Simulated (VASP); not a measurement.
Crystal: KLaSe2.

```
CELL_PARAMETERS angstrom
-3.32438 3.32438 6.64877
3.32438 -3.32438 6.64877
3.32438 3.32438 -6.64877
ATOMIC_POSITIONS crystal
K 0.75000 0.25000 0.50000
K 0.00000 0.00000 0.00000
Se 0.50000 0.00000 0.50000
Se 0.75000 0.75000 0.00000
Se 0.00000 0.50000 0.50000
Se 0.25000 0.25000 0.00000
La 0.25000 0.75000 0.50000
La 0.50000 0.50000 0.00000
```

```yaml
Program: VASP 6.6.1
Task: relaxation of cell and atoms
Functional: PBEsol
Potentials_or_basis: VASP PAW PBE potentials, release 64 (K_sv, Se, La)
Cutoff: 600 eV
k_mesh: 4 × 4 × 4
Occupations: fermi-dirac, width 0.03 eV
Spin: no spin polarisation
```

At the start: pressure -6.8 GPa; volume 36.74 Å³/atom.

Q: How do energy, volume and symmetry change on relaxing?

A: Over 16 steps the energy falls by 247.1 meV/atom and the volume is 30.35 Å³/atom (-17.4 %); space group I4_1/amd (No. 141, to 0.1 Å) before and after.

Step by step:
```
step  energy change (eV)  largest force (eV/Å)  pressure (GPa)  volume (Å³)
   1              0.0000                1.1071           -6.82       293.92
   2             -1.7085                0.6704            0.74       232.27
   3             -1.7100                0.6875            0.44       233.55
   4             -1.8000                0.5344            0.44       234.52
   5             -1.9470                0.0809            0.66       237.42
   6             -1.9570                0.0733            0.76       238.39
   7             -1.9560                0.1480           -0.98       247.71
   8             -1.9744                0.0405           -0.14       242.87
   9             -1.9744                0.0378           -0.13       242.78
  10             -1.9755                0.0404            0.02       242.01
  11             -1.9755                0.0402            0.01       242.09
  12             -1.9755                0.0408            0.04       242.05
  13             -1.9761                0.0238            0.03       242.20
  14             -1.9765                0.0063            0.08       242.46
  15             -1.9761                0.0098           -0.15       243.75
  16             -1.9765                0.0015            0.01       242.84
```

Final structure:
```xyz
8
Lattice="-3.0780 3.0780 6.4079 3.0780 -3.0780 6.4079 3.0780 3.0780 -6.4079" Properties=species:S:1:pos:R:3 pbc="T T T"
K     0.0000    3.0780    3.2040
K     0.0000    0.0000    0.0000
Se    3.0780    0.0000    6.1538
Se    0.0000    0.0000    9.3577
Se    3.0780    0.0000    0.2542
Se    0.0000    0.0000    3.4582
La    3.0780    0.0000    3.2040
La    0.0000    0.0000    6.4079
```

Caveat: the volume moved by over 15 % at a fixed basis, so the end points are rough; the PAW data sets were made with another functional, which shifts forces and pressure a little.

Timing: the PBEsol cell relaxation behind this (8 atoms in its input) took 47 min of wall time on one MPI rank of Intel Xeon 6975P-C (Granite Rapids). The command was `mpirun -np 1 vasp_std > vasp.out`. The host was shared with other jobs.
